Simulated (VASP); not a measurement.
Wanted: the native input for a VASP 6.6.1 run.

- Task: single point
- Functional: PBEsol
- Potentials or basis: VASP PAW PBE potentials, release 64 (Te, Pb_d, Sn_d)
- Cutoff: 400 eV
- k mesh: 6 × 6 × 2
- Occupations: fermi-dirac, width 0.05 eV
- Spin: no spin polarisation
- Dipole correction: no
- Further INCAR settings: ALGO = Normal; EDIFF = 1e-06; NBANDS = 50

The structure of SnTe4Pb3 (an interface model) lies in POSCAR:

```
SnTe4Pb3
1.0
    3.2200000000      3.2200000000      0.0000000000
   -3.2200000000      3.2200000000      0.0000000000
    0.0000000000      0.0000000000     12.7439370000
Te Pb Sn
4 3 1
Direct
    0.5000000000      0.5000000000      0.0000000000
    0.5000000000      0.5000000000      0.5053380000
    0.0000000000      0.0000000000      0.2526690000
    0.0000000000      0.0000000000      0.7580080000
    0.0000000000      0.0000000000      0.0000000000
    0.0000000000      0.0000000000      0.5053380000
    0.5000000000      0.5000000000      0.2526690000
    0.5000000000      0.5000000000      0.7580080000
```

These files were run (other wordings do the same):

INCAR

```
SYSTEM = SnTe4Pb3
PREC = Accurate ; ENCUT = 400
EDIFF = 1E-6 ; ISMEAR = -1
SIGMA = 0.05 ; LREAL = .False.
LASPH = .True. ; NELM = 120
ALGO = Normal ; ISIF = 2
LWAVE = .False. ; LCHARG = .False.
GGA = PS ; NBANDS = 50
GGA_COMPAT = .False.
```

KPOINTS

```
regular mesh
0
Gamma
  6 6 2
  0 0 0
```

Potentials or basis: VASP PAW PBE potentials, release 64 (Te, Pb_d, Sn_d).

Launch:

```sh
$ cat potpaw_PBE.64/Te/POTCAR potpaw_PBE.64/Pb_d/POTCAR potpaw_PBE.64/Sn_d/POTCAR > POTCAR
$ mpirun -np 1 vasp_std > vasp.out
```

It gave:

```yaml
Pressure: -0.2 GPa
Largest_force: 0.269 eV/Å
Band_gap_on_the_k_mesh: 0.28 eV
```

Caveat: the PAW data sets were made with another functional, which shifts forces and pressure a little; spin-orbit coupling is left out, which moves the levels of the heavy elements.

Run time: 2.1 min on 1 thread of Intel(R) Xeon(R) 6975P-C (Granite Rapids), with other jobs on the host, peak memory 0.35 GiB.
